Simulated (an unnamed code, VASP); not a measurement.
## One calculation of CoO, two programs

```
Co O
1.0
     3.19765    0.00000    0.00000
    -1.59882    2.76924    0.00000
     0.00000    0.00000    5.22871
Co O
2 2
Direct
  0.33333 0.66667 0.50336
  0.00000 0.00000 0.00347
  0.33333 0.66667 0.87156
  0.00000 0.00000 0.37161
```

Alike in both runs: task single point; functional LDA; k mesh 10 × 10 × 5; occupations gaussian, width 0.1 eV; collinear spin; Hubbard terms Co d U = 5.3 eV.

|  | VASP | unnamed code |
| --- | --- | --- |
| version | VASP 6.6.1 | unnamed code |
| potentials or method | VASP PAW LDA potentials, release 64 (Co_sv, O) | unnamed-code PAW |
| plane-wave cutoff (eV) | 700 | 420 |
| valence electrons in the cell | 46 | 46 |

```tsv
	VASP	unnamed code	unnamed code less VASP
gap on the k mesh at the Fermi level (eV)	1.19	1.32	+0.129
least direct gap on the mesh (eV)	1.29	1.42	+0.129
pressure (GPa)	-2.8	-0.7	+2.09
traceless stress, the component that is largest in VASP (GPa)	0.10	0.27	+0.163
rms of the force components (eV/Å)	0.091	0.098	+0.0069
net moment per atom (μB)	0.00	0.00	0.000
size of the moment on the site where the two differ most (μB)	2.59	2.40	-0.185
```

LDA's correlation is that of Perdew and Zunger in VASP and of Perdew and Wang (1992) in the unnamed code. Site moments also hang on the region over which each program counts them. The programs project onto different local orbitals, so the same U acts differently, and such runs can settle in different states. Atom by atom the forces differ by 0.007 eV/Å (rms over components).

Noted on the unnamed code's run: the magnetic or orbital state may not be the lowest; odd divisions of the mesh miss points on the zone boundary, where band edges often lie, so the gap on the mesh can be too wide.

Time and hardware:

|  | VASP | unnamed code |
| --- | --- | --- |
| wall time | not given | 48 s |
| run on | 1 core | 1 thread |
| processor | Intel Xeon Platinum 8375C (Ice Lake) | Intel Xeon at 2.3 GHz |
| launch command | `mpirun -np 1 vasp_std > vasp.out` | `dft run input.yaml --threads 1 --pin off --max-ram 3584MiB --backend cpu --events-out ev --progress --plain --runs-dir out` |

Each run was timed once on a host shared with other jobs, which can slow it. A run may also have computed things that aren't shown. The unnamed code was a development build. These times show the scale of the cost.
